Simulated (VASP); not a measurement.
# HfMoC2 in VASP: further runs

Runs on HfMoC2. Level: PBEsol. Tasks: single point.

All numbers are computed with VASP 6.6.1; they aren't measurements. Logs are shortened: lines on timing, memory, paths and dates and some standing lists are left out, and cuts for length are marked.

### Step 1. The cell of the first run

It takes space group P4/mmm (No. 123, tetragonal). The conventional cell has a = 3.191 Å, b = 3.191 Å, c = 4.485 Å, α = 90.00°, β = 90.00°, γ = 90.00°. Hf (site symmetry 4/mmm) has 6 C at 2.24 to 2.26 Å within 3.0 Å. Mo (site symmetry 4/mmm) has 6 C at 2.24 to 2.26 Å within 3.0 Å. Within 3.0 Å of C (site symmetry 4/mmm) lie 2 Mo at 2.24 Å and 4 Hf at 2.26 Å. C (site symmetry 4/mmm) has 2 Hf at 2.24 Å and 4 Mo at 2.26 Å within 3.0 Å.

### Step 2. Single point, PBEsol

File INCAR:

```
SYSTEM = HfMoC2
ALGO     = Normal         ! electronic algorithm
EDIFF    = 1E-6           ! SCF threshold, eV
ENCUT    = 520            ! plane-wave cutoff, eV
GGA      = PS             ! functional
ISIF     = 2              ! what is computed and relaxed
ISMEAR   = -1             ! smearing method
LASPH    = .TRUE.         ! aspherical terms in the spheres
LCHARG   = .FALSE.        ! write CHGCAR
LREAL    = .FALSE.        ! projectors in reciprocal space
LWAVE    = .FALSE.        ! write WAVECAR
NBANDS   = 24             ! bands
NELM     = 60             ! most SCF steps
PREC     = Accurate       ! precision mode
SIGMA    = 0.05           ! smearing width, eV
```

File KPOINTS:

```
k-points
0
G
  8 8 6
  0 0 0
```

File POSCAR:

```
HfMoC2
1.0
    3.1914230000      0.0000000000      0.0000000000
    0.0000000000      3.1914230000      0.0000000000
    0.0000000000      0.0000000000      4.4851640000
Hf Mo C
1 1 2
Direct
    0.0000000000      0.0000000000      0.0000000000
    0.5000000000      0.5000000000      0.5000000000
    0.5000000000      0.5000000000      0.0000000000
    0.0000000000      0.0000000000      0.5000000000
```

Potentials or basis: VASP PAW PBE potentials, release 64 (Hf_pv, Mo_sv, C).

Started as:

```console
$ cat potpaw_PBE.64/Hf_pv/POTCAR potpaw_PBE.64/Mo_sv/POTCAR potpaw_PBE.64/C/POTCAR > POTCAR
$ mpirun -np 1 vasp_std > vasp.out
```

OUTCAR:

```text
SYSTEM = HfMoC2
   EDIFF = 1E-6
   ENCUT = 520
   GGA = PS
   ISIF = 2
   ISMEAR = -1
   LASPH = .TRUE.
   LREAL = .FALSE.
   NELM = 60
   PREC = Accurate

 ion  position               nearest neighbor table
   1  0.000  0.000  0.000-   4 2.24   4 2.24   3 2.26   3 2.26   3 2.26   3 2.26   2 3.18   2 3.18
                             2 3.18   2 3.18   2 3.18   2 3.18   2 3.18   2 3.18
   2  0.500  0.500  0.500-   3 2.24   3 2.24   4 2.26   4 2.26   4 2.26   4 2.26   1 3.18   1 3.18
                             1 3.18   1 3.18   1 3.18   1 3.18   1 3.18   1 3.18
   3  0.500  0.500  0.000-   2 2.24   2 2.24   1 2.26   1 2.26   1 2.26   1 2.26
   4  0.000  0.000  0.500-   1 2.24   1 2.24   2 2.26   2 2.26   2 2.26   2 2.26

  LATTYP: Found a simple tetragonal cell.
 ALAT       =     3.1914230000
 C/A-ratio  =     1.4053806092

  Lattice vectors:

 A1 = (   3.1914230000,   0.0000000000,   0.0000000000)
 A2 = (   0.0000000000,   3.1914230000,   0.0000000000)
 A3 = (   0.0000000000,   0.0000000000,   4.4851640000)

Analysis of symmetry for initial positions (statically):
=====================================================================
 Subroutine PRICEL returns:
 Original cell was already a primitive cell.

 Routine SETGRP: Setting up the symmetry group for a
 simple tetragonal supercell.

 Subroutine GETGRP returns: Found 16 space group operations
 (whereof 16 operations were pure point group operations)
 out of a pool of 16 trial point group operations.

The static configuration has the point symmetry D_4h.

Analysis of symmetry for dynamics (positions and initial velocities):
=====================================================================
 Subroutine PRICEL returns:
 Original cell was already a primitive cell.

 Routine SETGRP: Setting up the symmetry group for a
 simple tetragonal supercell.

 Subroutine GETGRP returns: Found 16 space group operations
 (whereof 16 operations were pure point group operations)
 out of a pool of 16 trial point group operations.

The dynamic configuration has the point symmetry D_4h.

 Subroutine INISYM returns: Found 16 space group operations
 (whereof 16 operations are pure point group operations),
 and found     1 'primitive' translations

----------------------------------------------------------------------------------------

                                     Primitive cell

  volume of cell :      45.6822

  direct lattice vectors                    reciprocal lattice vectors
     3.191423000  0.000000000  0.000000000     0.313339849  0.000000000  0.000000000
     0.000000000  3.191423000  0.000000000     0.000000000  0.313339849  0.000000000
     0.000000000  0.000000000  4.485164000     0.000000000  0.000000000  0.222957288

  length of vectors
     3.191423000  3.191423000  4.485164000     0.313339849  0.313339849  0.222957288

  position of ions in fractional coordinates (direct lattice)
     0.000000000  0.000000000  0.000000000
     0.500000000  0.500000000  0.500000000
     0.500000000  0.500000000  0.000000000
     0.000000000  0.000000000  0.500000000

  ion indices of the primitive-cell ions
   primitive index   ion index
                 1           1
                 2           2
                 3           3
                 4           4

----------------------------------------------------------------------------------------

 KPOINTS: k-points

Automatic generation of k-mesh.
 Grid dimensions read from file:
 generate k-points for:    8    8    6

 Generating k-lattice:

  Cartesian coordinates                     Fractional coordinates (reciprocal lattice)
     0.039167481  0.000000000  0.000000000     0.125000000  0.000000000  0.000000000
     0.000000000  0.039167481  0.000000000     0.000000000  0.125000000  0.000000000
     0.000000000  0.000000000  0.037159548     0.000000000  0.000000000  0.166666667

  Length of vectors
     0.039167481  0.039167481  0.037159548

  Shift w.r.t. Gamma in fractional coordinates (k-lattice)
     0.000000000  0.000000000  0.000000000

 Subroutine IBZKPT returns following result:
 ===========================================

 Found     60 irreducible k-points:

 Following reciprocal coordinates:
            Coordinates               Weight
  0.000000  0.000000  0.000000      1.000000
  0.125000  0.000000  0.000000      4.000000
  0.250000  0.000000  0.000000      4.000000
  0.375000  0.000000  0.000000      4.000000
  0.500000  0.000000  0.000000      2.000000
  0.125000  0.125000  0.000000      4.000000
[... 16 lines left out ...]
  0.375000  0.125000  0.166667     16.000000
  0.500000  0.125000  0.166667      8.000000
 [... further k-points ...]
   k-points           NKPTS =     60   k-points in BZ     NKDIM =     60   number of bands    NBANDS=     24
   number of dos      NEDOS =    301   number of ions     NIONS =      4
   total plane-waves  NPLWV =  20736
   dimension x,y,z NGX =    24 NGY =   24 NGZ =   36
   dimension x,y,z NGXF=    48 NGYF=   48 NGZF=   72
   ions per type =               1   1   2
   NGX,Y,Z   is equivalent  to a cutoff of  12.50, 12.50, 13.34 a.u.
   NGXF,Y,Z  is equivalent  to a cutoff of  25.00, 25.00, 26.69 a.u.
 SYSTEM =  HfMoC2
   PREC   = accura    normal or accurate (medium, high low for compatibility)
   ISTART =      0    job   : 0-new  1-cont  2-samecut
   ICHARG =      2    charge: 1-file 2-atom 10-const
   ISPIN  =      1    spin polarized calculation?
   LNONCOLLINEAR =      F non collinear calculations
   LSORBIT =      F    spin-orbit coupling
   LASPH  =      T    aspherical Exc in radial PAW
   ENCUT  =  520.0 eV  38.22 Ry    6.18 a.u.   5.93  5.93  8.34*2*pi/ulx,y,z
   NELM   =     60;   NELMIN=  2; NELMDL= -5     # of ELM steps
   EDIFF  = 0.1E-05   stopping-criterion for ELM
   LREAL  =      F    real-space projection
   EDIFFG = 0.1E-04   stopping-criterion for IOM
   NSW    =      0    number of steps for IOM
   IBRION =     -1    ionic relax: 0-MD 1-quasi-New 2-CG
   NFREE  =      0    steps in history (QN), initial steepest desc. (CG)
   ISIF   =      2    stress and relaxation
   ISYM   =      2    0-nonsym 1-usesym 2-fastsym
   POTIM  = 0.5000    time-step for ionic-motion
   TEBEG  =    0.0;   TEEND  =   0.0 temperature during run
   PSTRESS=    0.0 pullay stress
   NELECT =      32.0000    total number of electrons
   NUPDOWN=      -1.0000    fix difference up-down
   EMIN   =  10.00;   EMAX   =-10.00  energy-range for DOS
   EFERMI =   0.00;   METHOD = LEGACY
   ISMEAR =    -1;   SIGMA  =   0.05  broadening in eV -4-tet -1-fermi 0-gaus
   EFERMI_NEDOS =   21; number of points for ismear=-14 and -15
   IALGO  =     38    algorithm
   IMIX   =      4    mixing-type and parameters
     AMIX     =   0.40;   BMIX     =  1.00
     AMIX_MAG =   1.60;   BMIX_MAG =  1.00
  volume/ion in A,a.u.               =      11.42        77.07
  Fermi-wavevector in a.u.,A,eV,Ry     =   1.453927  2.747523 28.761388  2.113902
  Thomas-Fermi vector in A             =   2.571136
   LORBIT       =      0    0 simple, 1 ext, 2 COOP (PROOUT), +10 PAW based schemes
   GGA     = PS    functional components
   LHFCALC =     F    Hartree Fock is set to
   AEXX    =    0.0000 exact exchange contribution
   IVDW    =     0    specifies the selected vdW correction
   LEPSILON=     F    determine dielectric tensor
   LRPA    =     F    only Hartree local field effects (RPA)
 non-spin polarized calculation
  energy-cutoff  :      520.00
  volume of cell :       45.68
 maximum number of plane-waves:      1272
 NGX is ok and might be reduce to    24
   NGX = 11   NGY = 11   NGZ = 17

 number of electron      32.0000000 magnetization

 Free energy of the ion-electron system (eV)
  ---------------------------------------------------
  ext. energy  EPLUGINS =         0.00000000
  ---------------------------------------------------
  free energy    TOTEN  =       -43.34498398 eV

  energy without entropy =      -43.33277439  energy(sigma->0) =      -43.33887918

 E-fermi :   9.2600     XC(G=0): -13.0483

 val. band max:        9.2439224638   @ k =   0.5000   0.0000   0.1667
 cond. band min:       9.2969211649   @ k =   0.1250   0.1250   0.5000
 fundamental gap:      0.0529987011
 Fermi energy:         9.2599655703

 k-point     1 :       0.0000    0.0000    0.0000
  band No.  band energies     occupation
      1     -52.6566      2.00000
      2     -26.7395      2.00000
      3     -26.6775      2.00000
      4     -26.6775      2.00000
      5     -21.0292      2.00000
      6     -20.7291      2.00000
[... 16 lines left out ...]
     23      13.8463      0.00000
     24      13.8463      0.00000

 k-point     2 :       0.1250    0.0000    0.0000
  band No.  band energies     occupation
      1     -52.6539      2.00000
      2     -26.7344      2.00000
      3     -26.7148      2.00000
      4     -26.6726      2.00000
      5     -21.0251      2.00000
      6     -20.8086      2.00000
[... 16 lines left out ...]
     23      13.8143      0.00000
     24      14.6498      0.00000

 k-point     3 :       0.2500    0.0000    0.0000
  band No.  band energies     occupation
      1     -52.6476      2.00000
      2     -26.8039      2.00000
      3     -26.7221      2.00000
      4     -26.6609      2.00000
      5     -21.0151      2.00000
      6     -20.9955      2.00000
[... 16 lines left out ...]
     23      13.7380      0.00000
     24      16.4720      0.00000

 k-point     4 :       0.3750    0.0000    0.0000
  band No.  band energies     occupation
      1     -52.6412      2.00000
      2     -26.8918      2.00000
      3     -26.7097      2.00000
      4     -26.6491      2.00000
      5     -21.1755      2.00000
      6     -21.0051      2.00000
[... 16 lines left out ...]
     23      15.4088      0.00000
     24      16.0403      0.00000

 k-point     5 :       0.5000    0.0000    0.0000
  band No.  band energies     occupation
      1     -52.6386      2.00000
      2     -26.9278      2.00000
      3     -26.7046      2.00000
      4     -26.6442      2.00000
      5     -21.2482      2.00000
      6     -21.0010      2.00000
[... 16 lines left out ...]
     23      15.8805      0.00000
     24      16.3802      0.00000

 k-point     6 :       0.1250    0.1250    0.0000
  band No.  band energies     occupation
      1     -52.6513      2.00000
      2     -26.7296      2.00000
      3     -26.7107      2.00000
      4     -26.7090      2.00000
      5     -21.0205      2.00000
      6     -20.8052      2.00000
[... 16 lines left out ...]
     23      13.6559      0.00000
     24      14.9955      0.00000
[... 379 lines left out ...]
 k-point    21 :       0.1250    0.1250    0.1667
  band No.  band energies     occupation
      1     -52.6513      2.00000
      2     -26.7300      2.00000
      3     -26.7108      2.00000
      4     -26.7085      2.00000
      5     -21.0292      2.00000
      6     -20.8035      2.00000
[... 16 lines left out ...]
     23      13.8419      0.00000
     24      15.0063      0.00000

 k-point    22 :       0.2500    0.1250    0.1667
  band No.  band energies     occupation
      1     -52.6450      2.00000
      2     -26.7996      2.00000
      3     -26.7193      2.00000
      4     -26.6977      2.00000
      5     -21.0154      2.00000
      6     -20.9793      2.00000
[... 16 lines left out ...]
     23      14.1707      0.00000
     24      16.4341      0.00000

 k-point    23 :       0.3750    0.1250    0.1667
  band No.  band energies     occupation
      1     -52.6386      2.00000
      2     -26.8879      2.00000
      3     -26.7089      2.00000
      4     -26.6857      2.00000
      5     -21.1562      2.00000
      6     -20.9995      2.00000
[... 16 lines left out ...]
     23      15.0063      0.00000
     24      17.1667      0.00000

 k-point    24 :       0.5000    0.1250    0.1667
  band No.  band energies     occupation
      1     -52.6360      2.00000
      2     -26.9241      2.00000
      3     -26.7046      2.00000
      4     -26.6807      2.00000
      5     -21.2271      2.00000
      6     -20.9936      2.00000
[... 16 lines left out ...]
     23      15.4797      0.00000
     24      17.1024      0.00000

 [... further k-points ...]
[... 5 lines left out ...]
  --------------------------------------------------------------------------------------
  -------------------------------------------------------------------------------------
  Total       -2.1162220     -2.1162220     -3.3609425      0.0000000     -0.0000000      0.0000000
  in kB      -74.2206460    -74.2206460   -117.8757832      0.0000000     -0.0000000      0.0000000
  external PRESSURE =     -88.7723584 kB  Pullay stress =       0.0000000 kB

 VOLUME and BASIS-vectors are now :
 -----------------------------------------------------------------------------
  energy-cutoff  :      520.00
  volume of cell :       45.68
      direct lattice vectors                 reciprocal lattice vectors
     3.191423000  0.000000000  0.000000000     0.313339849  0.000000000  0.000000000
     0.000000000  3.191423000  0.000000000     0.000000000  0.313339849  0.000000000
     0.000000000  0.000000000  4.485164000     0.000000000  0.000000000  0.222957288

 POSITION                                       TOTAL-FORCE (eV/Angst)
 -----------------------------------------------------------------------------------
      0.00000      0.00000      0.00000         0.000000      0.000000      0.000000
      1.59571      1.59571      2.24258         0.000000      0.000000      0.000000
      1.59571      1.59571      0.00000         0.000000      0.000000      0.000000
      0.00000      0.00000      2.24258         0.000000      0.000000      0.000000
 -----------------------------------------------------------------------------------
    total drift:                                0.000000     -0.000000     -0.000000

  FREE ENERGIE OF THE ION-ELECTRON SYSTEM (eV)
  ---------------------------------------------------
  free  energy   TOTEN  =       -43.3449839751 eV

  energy  without entropy=      -43.3327743942  energy(sigma->0) =      -43.33887918
```

Run time: 36 s. Hardware: 1 thread of Intel Xeon Platinum 8259CL at 2.50GHz (Skylake/Cascade Lake), shared host; peak memory 0.2 GiB.

What came out:

* Free energy: -43.3450 eV
* Pressure: -8.9 GPa
* Band gap on the k mesh: zero (band 16 reaches 10.38 eV, above the bottom of band 17 at 7.83 eV)

Levels at points of the mesh, in eV from the Fermi level:
| k point | band 12 | band 13 | band 14 | band 15 | band 16 | band 17 | band 18 | band 19 | band 20 | band 21 |
| --- | --- | --- | --- | --- | --- | --- | --- | --- | --- | --- |
| (0.00, 0.00, 0.00) | -1.36 | -1.36 | -1.19 | -1.19 | -0.40 | -0.40 | 0.10 | 0.13 | 0.13 | 0.43 |
| (0.50, 0.00, 0.00) | -4.87 | -4.27 | -3.79 | -3.68 | -0.41 | 0.97 | 2.23 | 3.16 | 3.26 | 4.22 |
| (0.50, 0.50, 0.00) | -3.88 | -3.88 | -1.25 | -1.03 | -1.03 | -0.93 | 1.09 | 1.42 | 2.51 | 4.02 |
| (0.00, 0.00, 0.50) | -3.52 | -2.19 | -2.19 | -1.72 | -1.72 | -1.43 | -0.29 | 2.12 | 2.12 | 3.88 |
| (0.50, 0.00, 0.50) | -5.18 | -5.15 | -4.35 | -4.25 | 1.03 | 1.09 | 1.78 | 4.53 | 5.33 | 5.35 |
| (0.50, 0.50, 0.50) | -4.32 | -4.20 | -4.20 | -4.20 | 1.12 | 1.12 | 1.42 | 3.10 | 3.10 | 3.58 |

Caveat: the PAW data sets were made with another functional, which shifts forces and pressure a little; spin-orbit coupling is left out, which moves the levels of the heavy elements.

### Step 3. Single point, PBEsol (volume scaled by 1.02)

File INCAR:

```
  ALGO = Normal
  EDIFF = 1E-6
  ENCUT = 520
  GGA = PS
  ISIF = 2
  ISMEAR = -1
  LASPH = T
  LCHARG = T
  LELF = T
  LREAL = F
  LVHAR = T
  LWAVE = F
  NBANDS = 24
  NELM = 100
  PREC = Accurate
  SIGMA = 0.05
```

File KPOINTS:

```
k-points
0
Gamma
  8 8 6
```

File POSCAR:

```
HfMoC2
1.0
    3.2125588676      0.0000000000      0.0000000000
    0.0000000000      3.2125588676      0.0000000000
    0.0000000000      0.0000000000      4.5148679385
Hf Mo C
1 1 2
Direct
    0.0000000000      0.0000000000      0.0000000000
    0.5000000000      0.5000000000      0.5000000000
    0.5000000000      0.5000000000      0.0000000000
    0.0000000000      0.0000000000      0.5000000000
```

Potentials or basis: VASP PAW PBE potentials, release 64 (Hf_pv, Mo_sv, C).

Started as:

```console
$ cat potpaw_PBE.64/Hf_pv/POTCAR potpaw_PBE.64/Mo_sv/POTCAR potpaw_PBE.64/C/POTCAR > POTCAR
$ mpirun -np 1 vasp_std > vasp.out
```

It took 38 s on 1 thread of Intel Xeon Platinum 8259CL at 2.50GHz (Skylake/Cascade Lake), shared host; peak memory 0.2 GiB.

The run converged. Its results:

```
Free energy            : -43.2802 eV
Pressure               : -13.9 GPa
Band gap on the k mesh : zero (band 16 reaches 10.10 eV, above the bottom of band 17 at 7.66 eV)
```

Stress tensor (GPa, compression positive):
```
-12.44   0.00   0.00
  0.00 -12.44   0.00
  0.00   0.00 -16.68
```

Levels at points of the mesh, in eV from the Fermi level:
| k point | band 12 | band 13 | band 14 | band 15 | band 16 | band 17 | band 18 | band 19 | band 20 | band 21 |
| --- | --- | --- | --- | --- | --- | --- | --- | --- | --- | --- |
| (0.00, 0.00, 0.00) | -1.32 | -1.32 | -1.18 | -1.18 | -0.40 | -0.37 | 0.11 | 0.14 | 0.14 | 0.41 |
| (0.50, 0.00, 0.00) | -4.77 | -4.20 | -3.72 | -3.60 | -0.40 | 0.93 | 2.17 | 3.04 | 3.22 | 4.17 |
| (0.50, 0.50, 0.00) | -3.77 | -3.77 | -1.24 | -1.03 | -1.03 | -0.94 | 1.04 | 1.36 | 2.42 | 3.93 |
| (0.00, 0.00, 0.50) | -3.42 | -2.15 | -2.15 | -1.68 | -1.68 | -1.37 | -0.29 | 2.06 | 2.06 | 3.82 |
| (0.50, 0.00, 0.50) | -5.07 | -5.04 | -4.25 | -4.16 | 0.98 | 1.05 | 1.71 | 4.43 | 5.22 | 5.23 |
| (0.50, 0.50, 0.50) | -4.25 | -4.14 | -4.14 | -4.12 | 1.07 | 1.07 | 1.36 | 3.07 | 3.07 | 3.43 |

Caveat: the PAW data sets were made with another functional, which shifts forces and pressure a little; spin-orbit coupling is left out, which moves the levels of the heavy elements.

(Part 1 of 2 ends here.)
